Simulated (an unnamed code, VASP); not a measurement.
FeCuC4N4: VASP beside the unnamed code

```xyz
10
Lattice="5.9086 0.0000 0.0000 0.0000 5.9086 0.0000 0.0000 0.0000 5.9086" Properties=species:S:1:pos:R:3 pbc="T T T"
Fe    2.9543    2.9543    2.9543
Cu    0.0000    0.0000    0.0000
C     1.1068    1.1068    1.1068
C     1.1068    4.8018    4.8018
C     4.8018    1.1068    4.8018
C     4.8018    4.8018    1.1068
N     1.7823    1.7823    1.7823
N     1.7823    4.1263    4.1263
N     4.1263    1.7823    4.1263
N     4.1263    4.1263    1.7823
```

Alike in both runs: task single point; functional PBE; k mesh 4 × 4 × 4; occupations gaussian, width 0.1 eV; collinear spin.

|  | VASP | unnamed code |
| --- | --- | --- |
| version | VASP 6.6.1 | unnamed code |
| potentials or method | VASP PAW PBE potentials, release 64 (Fe, Cu, C, N) | scalar-relativistic, plane waves, PAW |
| plane-wave cutoff (eV) | 520 | 420 |
| valence electrons in the cell | 55 | 71 |

The unnamed code gave:

```
gap on the k mesh at the Fermi level (eV)                     : 0.45
least direct gap on the mesh (eV)                             : 0.49
pressure (GPa)                                                : -1.6
rms of the force components (eV/Å)                            : 0.656
net moment per atom (μB)                                      : 0.50
size of the moment on the site where the two differ most (μB) : 3.59
```

Q: Which values does VASP return?

A: gap on the k mesh at the Fermi level (eV): 0.42; least direct gap on the mesh (eV): 0.46; pressure (GPa): -1.1; rms of the force components (eV/Å): 0.810; net moment per atom (μB): 0.50; size of the moment on the site where the two differ most (μB): 3.84.

Site moments also hang on the region over which each program counts them. Atom by atom the forces differ by 0.170 eV/Å (rms over components). The functional is the same, so the differences come from potentials, cutoffs and numerics. VASP's potentials hold 55 valence electrons a cell and the unnamed code's 71, so a difference there can come from the potentials and not from the codes.

Noted on VASP's run: the standard files for N, O and F lose accuracy on very short bonds.

Time and hardware:

- unnamed code: 18 s of wall time on 1 thread of an Intel Xeon 6975P-C (Granite Rapids), started by `dft run input.yaml --threads 1 --pin off --max-ram 2560MiB --backend cpu --events-out ev --progress --plain --runs-dir out`.

Each time is that of a single run on a host shared with other jobs, which can slow it. A run may also have computed things that aren't shown. The unnamed code was a development build. These times show the scale of the cost.
